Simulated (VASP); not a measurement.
# InP (R3m) in VASP: a series of runs, part 2 of 2

VASP 6.6.1.

## (3) Single point, r2SCAN, non-collinear spin, zero start, spin-orbit coupling (epitaxial 111 strain +1.0%)

Input file POSCAR:

```
InP
1.0
   -0.0306926876      2.9526328236      2.9526328236
    2.9526328236     -0.0306926876      2.9526328236
    2.9526328236      2.9526328236     -0.0306926876
In P
1 1
Direct
   -0.0008353263     -0.0008353263     -0.0008353263
    0.2508353263      0.2508353263      0.2508353263
```

Input file INCAR.step1:

```
PREC     = Accurate       # precision mode
ENCUT    = 520            # plane-wave cutoff, eV
ISMEAR   = -1             # smearing method
SIGMA    = 0.02           # smearing width, eV
LREAL    = False          # projectors in reciprocal space
LASPH    = True           # aspherical terms in the spheres
NELM     = 150            # most SCF steps
MAGMOM   = 0 0 0 0 0 0    # initial moments
LSORBIT  = True           # spin-orbit coupling
GGA_COMPAT= False        
NBANDS   = 30             # bands
GGA      = PE             # functional
ALGO     = Normal         # electronic algorithm
EDIFF    = 1E-4           # SCF threshold, eV
LWAVE    = True           # write WAVECAR
LCHARG   = False          # write CHGCAR
```

Input file INCAR.step2:

```
PREC     = Accurate       # precision mode
ENCUT    = 520            # plane-wave cutoff, eV
EDIFF    = 1E-6           # SCF threshold, eV
ISMEAR   = -1             # smearing method
SIGMA    = 0.02           # smearing width, eV
LREAL    = False          # projectors in reciprocal space
LASPH    = True           # aspherical terms in the spheres
NELM     = 150            # most SCF steps
ALGO     = Normal         # electronic algorithm
ISIF     = 2              # what is computed and relaxed
LWAVE    = False          # write WAVECAR
LCHARG   = True           # write CHGCAR
MAGMOM   = 0 0 0 0 0 0    # initial moments
LORBIT   = 11             # projections on sites
LSORBIT  = True           # spin-orbit coupling
GGA_COMPAT= False        
LORBMOM  = True         
METAGGA  = R2SCAN         # meta-GGA
LMIXTAU  = True         
LVHAR    = True         
NBANDS   = 30             # bands
ISTART   = 1
```

Input file KPOINTS:

```
Automatic mesh
0
Gamma
  8 8 8
```

Potentials or basis: VASP PAW PBE potentials, release 64 (In_d, P).

Run with:

```bash
$ cat potpaw_PBE.64/In_d/POTCAR potpaw_PBE.64/P/POTCAR > POTCAR
$ cp INCAR.step1 INCAR
$ mpirun -np 1 vasp_ncl > vasp.out
$ cp INCAR.step2 INCAR
$ mpirun -np 1 vasp_ncl > vasp.out
```

OUTCAR:

```text
PREC = Accurate
   ENCUT = 520
   EDIFF = 1E-6
   ISMEAR = -1
   LREAL = False
   LASPH = True
   NELM = 150
   ISIF = 2
   LORBIT = 11
   LSORBIT = True
   METAGGA = R2SCAN
   ISTART = 1

 ion  position               nearest neighbor table
   1  0.999  0.999  0.999-   2 2.56   2 2.57   2 2.57   2 2.57
   2  0.251  0.251  0.251-   1 2.56   1 2.57   1 2.57   1 2.57

  LATTYP: Found a trigonal (rhomboedric) cell.
 ALAT       =     4.1757661840
 COS(alpha) =     0.4895785254

  Lattice vectors:

 A1 = (  -0.0306926876,   2.9526328236,   2.9526328236)
 A2 = (   2.9526328236,  -0.0306926876,   2.9526328236)
 A3 = (   2.9526328236,   2.9526328236,  -0.0306926876)

Analysis of symmetry for initial positions (statically):
=====================================================================
 Subroutine PRICEL returns:
 Original cell was already a primitive cell.

 Routine SETGRP: Setting up the symmetry group for a
 trigonal (rhombohedral) supercell.

 Subroutine GETGRP returns: Found  6 space group operations
 (whereof  6 operations were pure point group operations)
 out of a pool of 12 trial point group operations.

The static configuration has the point symmetry C_3v.

Analysis of symmetry for dynamics (positions and initial velocities):
=====================================================================
 Subroutine PRICEL returns:
 Original cell was already a primitive cell.

 Routine SETGRP: Setting up the symmetry group for a
 trigonal (rhombohedral) supercell.

 Subroutine GETGRP returns: Found  6 space group operations
 (whereof  6 operations were pure point group operations)
 out of a pool of 12 trial point group operations.

The dynamic configuration has the point symmetry C_3v.

Analysis of structural, dynamic, and magnetic symmetry:
=====================================================================
 Subroutine PRICEL returns:
 Original cell was already a primitive cell.

 Routine SETGRP: Setting up the symmetry group for a
 trigonal (rhombohedral) supercell.

 Subroutine GETGRP returns: Found  6 space group operations
 (whereof  6 operations were pure point group operations)
 out of a pool of 12 trial point group operations.

The overall configuration has the point symmetry C_3v.

 Subroutine INISYM returns: Found  6 space group operations
 (whereof  6 operations are pure point group operations),
 and found     1 'primitive' translations

----------------------------------------------------------------------------------------

                                     Primitive cell

  volume of cell :      52.2851

  direct lattice vectors                    reciprocal lattice vectors
    -0.030692688  2.952632824  2.952632824    -0.166722560  0.168473850  0.168473850
     2.952632824 -0.030692688  2.952632824     0.168473850 -0.166722560  0.168473850
     2.952632824  2.952632824 -0.030692688     0.168473850  0.168473850 -0.166722560

  length of vectors
     4.175766184  4.175766184  4.175766184     0.290797675  0.290797675  0.290797675

  position of ions in fractional coordinates (direct lattice)
[... 927 lines left out ...]
     29      15.5431      0.00000
     30      15.5543      0.00000

 [... further k-points ...]
[... 5 lines left out ...]
  --------------------------------------------------------------------------------------
  -------------------------------------------------------------------------------------
  Total       -0.3759623     -0.3759623     -0.3759623      0.1529317      0.1529317      0.1529317
  in kB      -11.5206585    -11.5206585    -11.5206585      4.6863040      4.6863040      4.6863040
  external PRESSURE =     -11.5206585 kB  Pullay stress =       0.0000000 kB

 VOLUME and BASIS-vectors are now :
 -----------------------------------------------------------------------------
  energy-cutoff  :      520.00
  volume of cell :       52.29
      direct lattice vectors                 reciprocal lattice vectors
    -0.030692688  2.952632824  2.952632824    -0.166722560  0.168473850  0.168473850
     2.952632824 -0.030692688  2.952632824     0.168473850 -0.166722560  0.168473850
     2.952632824  2.952632824 -0.030692688     0.168473850  0.168473850 -0.166722560

 POSITION                                       TOTAL-FORCE (eV/Angst)
 -----------------------------------------------------------------------------------
      5.86967      5.86967      5.86967         0.000746      0.000746      0.000746
      1.47355      1.47355      1.47355        -0.000746     -0.000746     -0.000746
 -----------------------------------------------------------------------------------
    total drift:                                0.000247      0.000247      0.000247

  FREE ENERGIE OF THE ION-ELECTRON SYSTEM (eV)
  ---------------------------------------------------
  free  energy   TOTEN  =       -32.3260871737 eV

  energy  without entropy=      -32.3260871736  energy(sigma->0) =      -32.32608717

 orbital moment (x)

 # of ion     p       d       tot
 ----------------------------------------
  1        -0.000  -0.000  -0.000
  2         0.000   0.000   0.000
 ----------------------------------------
           -0.000  -0.000  -0.000

 orbital moment (y)

 # of ion     p       d       tot
 ----------------------------------------
  1         0.000   0.000   0.000
  2         0.000   0.000   0.000
 ----------------------------------------
            0.000   0.000   0.000

 orbital moment (z)

 # of ion     p       d       tot
 ----------------------------------------
  1         0.000   0.000   0.000
  2         0.000   0.000   0.000
 ----------------------------------------
            0.000   0.000   0.000

 Spin-Orbit-Coupling matrix elements

 Ion:    1  E_soc:     -0.0668027
 l=   1
     0.0000000    -0.0048548    -0.0048548
    -0.0048548     0.0000000    -0.0048548
    -0.0048548    -0.0048548     0.0000000
 l=   2
     0.0000000    -0.0012854     0.0000000    -0.0012854    -0.0049936
    -0.0012854     0.0000000    -0.0037452    -0.0012854    -0.0012484
     0.0000000    -0.0037452     0.0000000    -0.0037452     0.0000000
    -0.0012854    -0.0012854    -0.0037452     0.0000000    -0.0012484
    -0.0049936    -0.0012484     0.0000000    -0.0012484     0.0000000
 l=   3
     0.0000000     0.0000000     0.0000000     0.0000000     0.0000000     0.0000000     0.0000000
     0.0000000     0.0000000     0.0000000     0.0000000     0.0000000     0.0000000     0.0000000
     0.0000000     0.0000000     0.0000000     0.0000000     0.0000000     0.0000000     0.0000000
     0.0000000     0.0000000     0.0000000     0.0000000     0.0000000     0.0000000     0.0000000
     0.0000000     0.0000000     0.0000000     0.0000000     0.0000000     0.0000000     0.0000000
     0.0000000     0.0000000     0.0000000     0.0000000     0.0000000     0.0000000     0.0000000
     0.0000000     0.0000000     0.0000000     0.0000000     0.0000000     0.0000000     0.0000000

 Ion:    2  E_soc:     -0.0010380
 l=   1
     0.0000000    -0.0001730    -0.0001730
    -0.0001730     0.0000000    -0.0001730
    -0.0001730    -0.0001730     0.0000000
 l=   2
     0.0000000     0.0000000     0.0000000     0.0000000     0.0000000
     0.0000000     0.0000000     0.0000000     0.0000000     0.0000000
     0.0000000     0.0000000     0.0000000     0.0000000     0.0000000
     0.0000000     0.0000000     0.0000000     0.0000000     0.0000000
     0.0000000     0.0000000     0.0000000     0.0000000     0.0000000
 l=   3
     0.0000000     0.0000000     0.0000000     0.0000000     0.0000000     0.0000000     0.0000000
     0.0000000     0.0000000     0.0000000     0.0000000     0.0000000     0.0000000     0.0000000
     0.0000000     0.0000000     0.0000000     0.0000000     0.0000000     0.0000000     0.0000000
     0.0000000     0.0000000     0.0000000     0.0000000     0.0000000     0.0000000     0.0000000
     0.0000000     0.0000000     0.0000000     0.0000000     0.0000000     0.0000000     0.0000000
     0.0000000     0.0000000     0.0000000     0.0000000     0.0000000     0.0000000     0.0000000
     0.0000000     0.0000000     0.0000000     0.0000000     0.0000000     0.0000000     0.0000000

 total charge

# of ion       s       p       d       tot
------------------------------------------
    1        0.815   0.765   9.898  11.478
    2        1.019   1.495   0.000   2.514
--------------------------------------------------
tot          1.834   2.260   9.898  13.992

 magnetization (x)

# of ion       s       p       d       tot
------------------------------------------
    1        0.000   0.000  -0.000  -0.000
    2       -0.000  -0.000   0.000  -0.000
--------------------------------------------------
tot         -0.000  -0.000  -0.000  -0.000

 magnetization (y)

# of ion       s       p       d       tot
------------------------------------------
    1        0.000  -0.000   0.000  -0.000
    2        0.000   0.000   0.000   0.000
--------------------------------------------------
tot          0.000  -0.000   0.000  -0.000

 magnetization (z)

# of ion       s       p       d       tot
------------------------------------------
    1       -0.000   0.000   0.000   0.000
    2        0.000  -0.000   0.000  -0.000
--------------------------------------------------
tot         -0.000  -0.000   0.000  -0.000
```

Wall time 10 min (1 thread of Intel Xeon 6975P-C (Granite Rapids), shared host); peak memory 0.54 GiB.

Results:

| Quantity | Value |
| --- | --- |
| Free energy | -32.3261 eV |
| Pressure | -1.2 GPa |
| Net moment | 0.00 μB per cell |
| Valence electrons inside the program's atomic spheres | In 11.48; P 2.51 |

Stress tensor (GPa, compression positive):
```
-1.15  0.47  0.47
 0.47 -1.15  0.47
 0.47  0.47 -1.15
```

Moments on the atoms (μB; x, y, z):
```
In  0.00 0.00 0.00
P   0.00 0.00 0.00
```

Caveat: the cell differs from its parent crystal (epitaxial 111 strain +1.0%); the PAW data sets were made with another functional, which shifts forces and pressure a little.

## (4) Single point, r2SCAN, non-collinear spin, zero start, spin-orbit coupling (epitaxial 111 strain +3.0%)

Input file POSCAR:

```
InP
1.0
   -0.0922424359      2.9501588280      2.9501588280
    2.9501588280     -0.0922424359      2.9501588280
    2.9501588280      2.9501588280     -0.0922424359
In P
1 1
Direct
   -0.0024041056     -0.0024041056     -0.0024041056
    0.2524041056      0.2524041056      0.2524041056
```

Input file INCAR.step1:

```
SYSTEM = InP
ALGO = Normal ; EDIFF = 1E-4
ENCUT = 520 ; GGA = PE
GGA_COMPAT = .FALSE. ; ISMEAR = -1
LASPH = .TRUE. ; LCHARG = .FALSE.
LREAL = .FALSE. ; LSORBIT = .TRUE.
LWAVE = .TRUE. ; MAGMOM = 0 0 0 0 0 0
NBANDS = 30 ; NELM = 150
PREC = Accurate ; SIGMA = 0.02
```

Input file INCAR.step2:

```
SYSTEM = InP
ALGO = Normal ; EDIFF = 1E-6
ENCUT = 520 ; GGA_COMPAT = .FALSE.
ISIF = 2 ; ISMEAR = -1
ISTART = 1 ; LASPH = .TRUE.
LCHARG = .TRUE. ; LMIXTAU = .TRUE.
LORBIT = 11 ; LORBMOM = .TRUE.
LREAL = .FALSE. ; LSORBIT = .TRUE.
LVHAR = .TRUE. ; LWAVE = .FALSE.
MAGMOM = 0 0 0 0 0 0 ; METAGGA = R2SCAN
NBANDS = 30 ; NELM = 150
PREC = Accurate ; SIGMA = 0.02
```

Input file KPOINTS:

```
k-points
0
G
  8 8 8
  0 0 0
```

Run with:

```bash
$ cat potpaw_PBE.64/In_d/POTCAR potpaw_PBE.64/P/POTCAR > POTCAR
$ cp INCAR.step1 INCAR
$ mpirun -np 1 vasp_ncl > vasp.out
$ cp INCAR.step2 INCAR
$ mpirun -np 1 vasp_ncl > vasp.out
```

Wall time 10 min (1 thread of Intel Xeon 6975P-C (Granite Rapids), shared host); peak memory 0.54 GiB.

The run converged. Its results:

```yaml
Free_energy: -32.2898 eV
Pressure: -2.8 GPa
Net_moment: 0.00 μB per cell
Valence_electrons_inside_the_program's_atomic_spheres: In 11.44; P 2.50
```

Forces on the atoms (eV/Å):
```
In   0.002  0.002  0.002
P   -0.002 -0.002 -0.002
```

Stress tensor (GPa, compression positive):
```
-2.80  1.33  1.33
 1.33 -2.80  1.33
 1.33  1.33 -2.80
```

Moments on the atoms (μB; x, y, z):
```
In  0.00 0.00 0.00
P   0.00 0.00 0.00
```

Caveat: the cell differs from its parent crystal (epitaxial 111 strain +3.0%); the PAW data sets were made with another functional, which shifts forces and pressure a little.

## (5) Single point, r2SCAN (epitaxial 111 strain -2.0%)

Input file POSCAR:

```
InP
1.0
    0.0626561245      2.9573680066      2.9573680066
    2.9573680066      0.0626561245      2.9573680066
    2.9573680066      2.9573680066      0.0626561245
In P
1 1
Direct
    0.0018189870      0.0018189870      0.0018189870
    0.2481810130      0.2481810130      0.2481810130
```

Input file INCAR.step1:

```
PREC     = Accurate       # precision mode
ENCUT    = 520            # plane-wave cutoff, eV
ISMEAR   = 0              # smearing method
SIGMA    = 0.01           # smearing width, eV
LREAL    = F              # projectors in reciprocal space
LASPH    = T              # aspherical terms in the spheres
NELM     = 80             # most SCF steps
NBANDS   = 16             # bands
GGA      = PE             # functional
ALGO     = Normal         # electronic algorithm
EDIFF    = 1E-4           # SCF threshold, eV
LWAVE    = T              # write WAVECAR
LCHARG   = F              # write CHGCAR
```

Input file INCAR.step2:

```
PREC     = Accurate       # precision mode
ENCUT    = 520            # plane-wave cutoff, eV
EDIFF    = 1E-7           # SCF threshold, eV
ISMEAR   = 0              # smearing method
SIGMA    = 0.01           # smearing width, eV
LREAL    = F              # projectors in reciprocal space
LASPH    = T              # aspherical terms in the spheres
NELM     = 80             # most SCF steps
ALGO     = Normal         # electronic algorithm
ISIF     = 2              # what is computed and relaxed
LWAVE    = F              # write WAVECAR
LCHARG   = F              # write CHGCAR
METAGGA  = R2SCAN         # meta-GGA
LMIXTAU  = T            
NBANDS   = 16             # bands
ISTART   = 1
```

Input file KPOINTS:

```
regular mesh
0
Gamma
  8 8 8
```

Run with:

```bash
$ cat potpaw_PBE.64/In_d/POTCAR potpaw_PBE.64/P/POTCAR > POTCAR
$ cp INCAR.step1 INCAR
$ mpirun -np 1 vasp_std > vasp.out
$ cp INCAR.step2 INCAR
$ mpirun -np 1 vasp_std > vasp.out
```

Wall time 3.4 min (1 thread of Intel Xeon 8259CL, shared host); peak memory 0.22 GiB.

The run converged. Its results:

```yaml
Free_energy: -32.2786 eV
Pressure: 1.9 GPa
Band_gap_on_the_k_mesh: 1.08 eV
```

Forces in eV/Å, atoms in the order of the input:
```
In  -0.001 -0.001 -0.001
P    0.001  0.001  0.001
```

Stress tensor (GPa, compression positive):
```
 1.92 -1.03 -1.03
-1.03  1.92 -1.03
-1.03 -1.03  1.92
```

Levels at points of the mesh, in eV from the valence-band top:
```
           k point  band 6  band 7  band 8  band 9  band 10  band 11  band 12  band 13
(0.00, 0.00, 0.00)  -12.11   -0.24    0.00    0.00     1.08     4.17     4.49     4.49
(0.50, 0.00, 0.00)  -10.25   -5.96   -1.22   -1.05     1.69     5.00     5.06     7.45
(0.50, 0.50, 0.00)   -9.60   -5.98   -2.62   -2.39     1.86     2.53     9.70    10.20
(0.50, 0.50, 0.50)  -10.40   -6.08   -0.96   -0.96     2.10     5.25     5.25     7.51
```

Caveat: the cell differs from its parent crystal (epitaxial 111 strain -2.0%); the PAW data sets were made with another functional, which shifts forces and pressure a little; spin-orbit coupling is left out, which moves the levels of the heavy elements.

## (6) Single point, r2SCAN (epitaxial 111 strain -1.0%)

Input file POSCAR:

```
InP
1.0
    0.0304948676      2.9547446261      2.9547446261
    2.9547446261      0.0304948676      2.9547446261
    2.9547446261      2.9547446261      0.0304948676
In P
1 1
Direct
    0.0008707381      0.0008707381      0.0008707381
    0.2491292619      0.2491292619      0.2491292619
```

Input file INCAR.step1:

```
PREC     = Accurate       # precision mode
ENCUT    = 520            # plane-wave cutoff, eV
ISMEAR   = 0              # smearing method
SIGMA    = 0.01           # smearing width, eV
LREAL    = False          # projectors in reciprocal space
LASPH    = True           # aspherical terms in the spheres
NELM     = 100            # most SCF steps
NBANDS   = 16             # bands
GGA      = PE             # functional
ALGO     = Normal         # electronic algorithm
EDIFF    = 1E-4           # SCF threshold, eV
LWAVE    = True           # write WAVECAR
LCHARG   = False          # write CHGCAR
```

Input file INCAR.step2:

```
PREC     = Accurate       # precision mode
ENCUT    = 520            # plane-wave cutoff, eV
EDIFF    = 1E-6           # SCF threshold, eV
ISMEAR   = 0              # smearing method
SIGMA    = 0.01           # smearing width, eV
LREAL    = False          # projectors in reciprocal space
LASPH    = True           # aspherical terms in the spheres
NELM     = 100            # most SCF steps
ALGO     = Normal         # electronic algorithm
ISIF     = 2              # what is computed and relaxed
LWAVE    = False          # write WAVECAR
LCHARG   = False          # write CHGCAR
METAGGA  = R2SCAN         # meta-GGA
LMIXTAU  = True         
NBANDS   = 16             # bands
ISTART   = 1
```

Input file KPOINTS:

```
Automatic mesh
0
Gamma
  8 8 8
```

Potentials or basis: VASP PAW PBE potentials, release 64 (In_d, P).

Run with:

```bash
$ cat potpaw_PBE.64/In_d/POTCAR potpaw_PBE.64/P/POTCAR > POTCAR
$ cp INCAR.step1 INCAR
$ mpirun -np 1 vasp_std > vasp.out
$ cp INCAR.step2 INCAR
$ mpirun -np 1 vasp_std > vasp.out
```

Wall time 2.9 min (1 thread of Intel Xeon 8259CL, shared host); peak memory 0.22 GiB.

It converged, with:

```
Free energy            : -32.2929 eV
Pressure               : 0.9 GPa
Band gap on the k mesh : 1.07 eV
```

Stress tensor (GPa, compression positive):
```
 0.88 -0.49 -0.49
-0.49  0.88 -0.49
-0.49 -0.49  0.88
```

Levels at points of the mesh, in eV from the valence-band top:
| k point | band 7 | band 8 | band 9 | band 10 | band 11 | band 12 |
| --- | --- | --- | --- | --- | --- | --- |
| (0.00, 0.00, 0.00) | -0.11 | 0.00 | 0.00 | 1.07 | 4.30 | 4.46 |
| (0.50, 0.00, 0.00) | -5.85 | -1.09 | -1.01 | 1.76 | 5.08 | 5.11 |
| (0.50, 0.50, 0.00) | -5.87 | -2.47 | -2.36 | 1.97 | 2.53 | 9.75 |
| (0.50, 0.50, 0.50) | -5.91 | -0.97 | -0.97 | 1.95 | 5.20 | 5.20 |

Caveat: the cell differs from its parent crystal (epitaxial 111 strain -1.0%); the PAW data sets were made with another functional, which shifts forces and pressure a little; spin-orbit coupling is left out, which moves the levels of the heavy elements.

## (7) Summary

```csv
spin,cell,smearing,gap on the mesh (eV),pressure (GPa),moment (μB)
"non-collinear, zero start, SOC","a = 4.179 Å, angles 59.3°, 2 atoms",fermi-dirac 0.02 eV,-,0.8,0.00
"non-collinear, zero start, SOC","a = 4.176 Å, angles 60.7°, 2 atoms",fermi-dirac 0.02 eV,-,-1.2,0.00
"non-collinear, zero start, SOC","a = 4.173 Å, angles 62.1°, 2 atoms",fermi-dirac 0.02 eV,-,-2.8,0.00
off,"a = 4.183 Å, angles 58.6°, 2 atoms",gaussian 0.01 eV,1.08,1.9,-
off,"a = 4.179 Å, angles 59.3°, 2 atoms",gaussian 0.01 eV,1.07,0.9,-
```

Alike in all rows: task single point; level r2SCAN; potentials or basis VASP PAW PBE potentials, release 64 (In_d, P); k mesh 8 × 8 × 8; cutoff (eV) 520.

Caveats: the PAW data sets were made with another functional, which shifts forces and pressure a little; spin-orbit coupling is left out, which moves the levels of the heavy elements (at least some runs).

Total energies depend on the potentials used, so only differences within one code and one set of settings carry meaning.
